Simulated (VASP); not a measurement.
ZnS, 2 atoms in the cell. Symmetry: I-4m2, No. 119, tetragonal system. The conventional cell has a = 3.863 Å, b = 3.863 Å, c = 5.409 Å, α = 90.00°, β = 90.00°, γ = 90.00°. Zn (site symmetry -4m2) has 4 S at 2.36 Å within 3.1 Å. S (site symmetry -4m2) has 4 Zn at 2.36 Å within 3.1 Å.  This cell differs from its parent crystal: equal xx and yy strain of +1 %.

| Item | Value |
| --- | --- |
| Program | VASP 6.6.1 |
| Task | electric field gradients |
| Functional | PBEsol |
| Potentials or basis | VASP PAW PBE potentials, release 64 (Zn, S) |
| Cutoff | 400 eV |
| k mesh | 8 × 8 × 8 |
| Occupations | fermi-dirac, width 0.01 eV |
| Spin | no spin polarisation |
| Dipole correction | no |
| Further INCAR settings | ALGO = Normal; EDIFF = 1e-08; NBANDS = 16 |

Potentials or basis: VASP PAW PBE potentials, release 64 (Zn, S).

Command:

```bash
$ cat potpaw_PBE.64/Zn/POTCAR potpaw_PBE.64/S/POTCAR > POTCAR
$ mpirun -np 1 vasp_std > vasp.out
```

Hardware: 1 thread of Intel Xeon 8259CL (shared host).

Problem. Estimate the wall time of this run.

Solution. Wall time 78 s on 1 thread of Intel Xeon 8259CL (shared host), peak memory 0.14 GiB. Counts: scf iterations 15, k points 59.
